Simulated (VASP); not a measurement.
A run of VASP 6.6.1:

INCAR

```
SYSTEM = BiP
ALGO = Normal
EDIFF = 1E-6
ENCUT = 500
GGA = PE
GGA_COMPAT = .FALSE.
ISIF = 2
ISMEAR = 0
LASPH = .TRUE.
LCHARG = .TRUE.
LELF = .TRUE.
LREAL = .FALSE.
LVHAR = .TRUE.
LWAVE = .FALSE.
NBANDS = 17
NELM = 120
PREC = Accurate
SIGMA = 0.05
```

The input KPOINTS:

```
k-points
0
G
  6 6 6
  0 0 0
```

The input POSCAR:

```
BiP
1.0
    3.6007185451      0.0000000000      0.0000000000
    0.0000000000      3.6007185451      0.0000000000
    0.0000000000      0.0000000000      3.6007185451
Bi P
1 1
Direct
    0.0000000000      0.0000000000      0.0000000000
    0.5000000000      0.5000000000      0.5000000000
```

Potentials or basis: VASP PAW PBE potentials, release 64 (Bi_d, P).

Command:

```bash
$ cat potpaw_PBE.64/Bi_d/POTCAR potpaw_PBE.64/P/POTCAR > POTCAR
$ mpirun -np 1 vasp_std > vasp.out
```

Hardware: 1 thread of Intel(R) Xeon(R) Processor (Emerald Rapids) (shared host).

**Question.** Estimate the wall time of this run.

**Answer.** Run time: 13 s on 1 thread of Intel(R) Xeon(R) Processor (Emerald Rapids), with other jobs on the host, peak memory 0.16 GiB. Counts: scf iterations 14, k points 20.
